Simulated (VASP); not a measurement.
# Ti2SiC2O2 (an interface model): single point with r2SCAN+rVV10

Ti2SiC2O2 (an interface model):

```xyz
7
Lattice="3.0456 0.0000 0.0000 -1.5228 2.6375 0.0000 0.0000 0.0000 22.6000" Properties=species:S:1:pos:R:3 pbc="T T T"
Si    0.0000    1.7584    7.2950
C     1.5228    0.8792    7.2881
C     0.0000    0.0000   12.9829
O     1.5228    0.8792   10.7972
O     0.0000    1.7584   15.1673
Ti    0.0000    1.7584   11.6848
Ti    1.5228    0.8792   14.2846
```

```json
{
  "Program": "VASP 6.6.1",
  "Task": "single point",
  "Functional": "r2SCAN",
  "Dispersion": "rVV10",
  "Potentials or basis": "VASP PAW PBE potentials, release 64 (Si, C, O, Ti_sv)",
  "Cutoff": "580 eV",
  "k mesh": "12 × 12 × 1",
  "Occupations": "gaussian, width 0.04 eV",
  "Spin": "no spin polarisation",
  "Dipole correction": "yes",
  "Further INCAR settings": "ALGO = Normal; EDIFF = 1e-06; NBANDS = 33"
}
```

```json
{
 "Largest force": "0.086 eV/Å",
 "Band gap on the k mesh": "0.05 eV (least direct gap 0.80 eV)"
}
```

Forces on the atoms (eV/Å):
```
Si   0.000  0.000  0.000
C    0.000  0.000  0.000
C    0.000  0.000  0.000
O    0.000  0.000 -0.086
O    0.000  0.000  0.086
Ti   0.000  0.000  0.046
Ti   0.000  0.000 -0.046
```

Levels at points of the mesh, in eV from the valence-band top:
```csv
k point,band 21,band 22,band 23,band 24,band 25,band 26,band 27,band 28
"(0.00, 0.00, 0.00)",-1.35,-1.35,-0.58,-0.58,0.29,0.29,1.15,1.15
"(0.50, 0.00, 0.00)",-2.97,-2.49,-2.21,-0.75,0.05,1.31,1.83,1.84
```

It took 25 min on 1 thread of Intel Xeon 8259CL (shared host), peak memory 0.8 GiB.

Caveat: the PAW data sets were made with another functional, which shifts forces and pressure a little.
